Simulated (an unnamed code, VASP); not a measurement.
## VN2 in VASP and in the unnamed code

```xyz
6
Lattice="-2.1507 2.1507 2.4914 2.1507 -2.1507 2.4914 2.1507 2.1507 -2.4914" Properties=species:S:1:pos:R:3 pbc="T T T"
V     2.6459    0.4951    0.0000
V     0.0000    0.0000    3.7370
N     0.0000    0.0000    1.2457
N     1.6556    0.4951    2.4914
N    -0.4951    1.6556    2.4914
N     0.4951    1.6556    0.0000
```

Change from the starting cell: input fault: two atoms' positions swapped.

Alike in both runs: task single point; functional PBE; k mesh 12 × 12 × 12; occupations gaussian, width 0.1 eV; no spin polarisation.

```csv
,VASP,unnamed code
version,VASP 6.6.1,unnamed code
potentials or method,"VASP PAW PBE potentials, release 64 (V_sv, N), cutoff 520 eV","scalar-relativistic, plane waves, PAW"
valence electrons in the cell,46,46
```

The unnamed code gave:

- gap on the k mesh at the Fermi level (eV): none
- rms of the force components (eV/Å): 5.844

Problem. Estimate VASP's values.

Solution. gap on the k mesh at the Fermi level (eV): none; rms of the force components (eV/Å): 6.577.

Atom by atom the forces differ by 0.752 eV/Å (rms over components). A gap of «none» marks a metal or a gap that the smearing closes.

How long it took:

|  | VASP | unnamed code |
| --- | --- | --- |
| wall time | not given | 63 s |
| run on | 1 core | 1 thread |
| processor | Intel Xeon 6975P-C (Granite Rapids) | Intel Xeon Platinum 8259CL (Skylake/Cascade Lake) |
| launch command | `mpirun -np 1 vasp_std > vasp.out` | `dft run input.yaml --threads 1 --pin off --max-ram 2560MiB --backend cpu --events-out ev --progress --plain --runs-dir out` |

Each run was timed once on a shared host, so it is rough. A time includes anything else that the run computed. The unnamed code was a development build.
